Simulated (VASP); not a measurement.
Set up this calculation in VASP 6.6.1, as the native input.

```
Task                   : single point
Functional             : PBE
Potentials or basis    : VASP PAW PBE potentials, release 64 (Al, H)
Cutoff                 : 400 eV
k mesh                 : 6 × 5 × 1
Occupations            : gaussian, width 0.1 eV
Spin                   : no spin polarisation
Dipole correction      : yes
Further INCAR settings : ALGO = Normal; EDIFF = 1e-06; NBANDS = 40; NELMDL = -8
```

The structure of Al8H lies in POSCAR:

```
Al8H
1.0
    5.7135165837      0.0000000000      0.0000000000
    0.0000000000      8.0801326415      0.0000000000
    0.0000000000      0.0000000000     22.2432786975
Al H
16 2
Direct
    0.2500000000      0.2500000000      0.1798296040
    0.2500000000      0.7500000000      0.1798296040
    0.7500000000      0.2500000000      0.1798296040
    0.7500000000      0.7500000000      0.1798296040
    0.0000000000      0.0000000000      0.2440458181
    0.0000000000      0.5000000000      0.2440458181
    0.5000000000      0.0000000000      0.2440458181
    0.5000000000      0.5000000000      0.2440458181
    0.2500000000      0.2500000000      0.3102598702
    0.2500000000      0.7500000000      0.3102598702
    0.7500000000      0.2500000000      0.3102598702
    0.7500000000      0.7500000000      0.3102598702
    0.0000000000      0.0000000000      0.3705963860
    0.0000000000      0.5000000000      0.3705963860
    0.5000000000      0.0000000000      0.3705963860
    0.5000000000      0.5000000000      0.3705963860
    0.7500000000     -0.0464101292      0.4874856286
    0.7500000000      0.0464101292      0.4874856286
```

One way to write it, as run:

INCAR

```
ALGO = Normal
DIPOL = 0.5 0.5 0.300
EDIFF = 1E-6
ENCUT = 400
GGA = PE
GGA_COMPAT = False
IDIPOL = 3
ISIF = 2
ISMEAR = 0
LASPH = True
LCHARG = True
LDIPOL = True
LELF = True
LREAL = False
LVACPOTAV = True
LVHAR = True
LWAVE = False
NBANDS = 40
NELM = 120
NELMDL = -8
PREC = Accurate
SIGMA = 0.1
```

KPOINTS

```
k-points
0
Gamma
  6 5 1
```

Potentials or basis: VASP PAW PBE potentials, release 64 (Al, H).

Launch:

```bash
$ cat potpaw_PBE.64/Al/POTCAR potpaw_PBE.64/H/POTCAR > POTCAR
$ mpirun -np 1 vasp_std > vasp.out
```

Results of the run:

```
Largest force          : 0.297 eV/Å
Band gap on the k mesh : zero (bands 25 and 26 overlap by 0.47 eV)
```

It took 23 min on 1 thread of Intel Xeon 8259CL, with other jobs on the host, peak memory 0.78 GiB.
